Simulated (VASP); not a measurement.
**K: single point with PBEsol**

Crystal: K.

```
CELL_PARAMETERS angstrom
4.52734 0.00000 0.00000
-2.26367 3.92079 0.00000
0.00000 0.00000 7.39315
ATOMIC_POSITIONS crystal
K 0.33333 0.66667 0.25000
K 0.66667 0.33333 0.75000
```

This isn't the form of K at room conditions, which is bcc.

```json
{"Program": "VASP 6.6.1", "Task": "single point", "Functional": "PBEsol", "Potentials or basis": "VASP PAW PBE potentials, release 64 (K_sv)", "Cutoff": "520 eV", "k mesh": "9 × 9 × 5", "Occupations": "fermi-dirac, width 0.1 eV", "Spin": "no spin polarisation"}
```

* Pressure: 0.3 GPa
* Band gap on the k mesh: zero (bands 9 and 10 overlap by 2.29 eV)

Stress tensor (GPa, compression positive):
```
0.31 0.00 0.00
0.00 0.31 0.00
0.00 0.00 0.39
```

Levels at points of the mesh, in eV from the Fermi level:
| k point | band 7 | band 8 | band 9 | band 10 | band 11 | band 12 |
| --- | --- | --- | --- | --- | --- | --- |
| (0.00, 0.00, 0.00) | -15.43 | -15.43 | -2.34 | 0.31 | 0.59 | 4.18 |

Run time: 38 s on 1 thread of Intel(R) Xeon(R) Platinum 8488C (Sapphire Rapids) (shared host), peak memory 0.26 GiB.

Caveat: the PAW data sets were made with another functional, which shifts forces and pressure a little.
